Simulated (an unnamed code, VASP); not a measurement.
Cu3O2 in VASP and in the unnamed code

```
Cu O
1.0
    -1.97455    1.97455    3.58849
     1.97455   -1.97455    3.58849
     1.97455    1.97455   -3.58849
Cu O
3 2
Direct
  0.25000 0.75000 0.50000
  0.75000 0.25000 0.50000
  0.00000 0.00000 0.00000
  0.00000 0.50000 0.50000
  0.50000 0.00000 0.50000
```

Alike in both runs: task single point; functional LDA; k mesh 14 × 14 × 14; occupations gaussian, width 0.15 eV; no spin polarisation.

|  | VASP | unnamed code |
| --- | --- | --- |
| version | VASP 6.6.1 | unnamed code |
| potentials or method | VASP PAW LDA potentials, release 64 (Cu, O) | scalar-relativistic, plane waves, PAW |
| plane-wave cutoff (eV) | 520 | 520 |
| valence electrons in the cell | 45 | 69 |

|  | VASP | unnamed code | unnamed code less VASP |
| --- | --- | --- | --- |
| gap on the k mesh at the Fermi level (eV) | none | none | - |
| pressure (GPa) | -1.0 | -2.3 | -1.33 |
| traceless stress, the component that is largest in VASP (GPa) | 1.75 | 0.33 | -1.421 |

The unnamed code warns that its potentials were made for another functional, while VASP's fit it. LDA's correlation is that of Perdew and Zunger in VASP and of Perdew and Wang (1992) in the unnamed code. A gap of «none» marks a metal or a gap that the smearing closes. VASP's potentials hold 45 valence electrons a cell and the unnamed code's 69, so a difference there can come from the potentials and not from the codes.

How long it took:

|  | VASP | unnamed code |
| --- | --- | --- |
| wall time | not given | 26 s |
| run on | 1 core | 4 threads |
| processor | AMD EPYC 9R45 (Zen 5) | Arm Neoverse N1 |
| launch command | `mpirun -np 1 vasp_std > vasp.out` | `dft run input.yaml --threads 4 --pin off --max-ram 8192MiB --backend cpu --events-out ev --progress --plain --runs-dir out` |

Each time is that of a single run on a host shared with other jobs, which can slow it. A time includes anything else that the run computed. The unnamed code was a development build. These times show the scale of the cost.
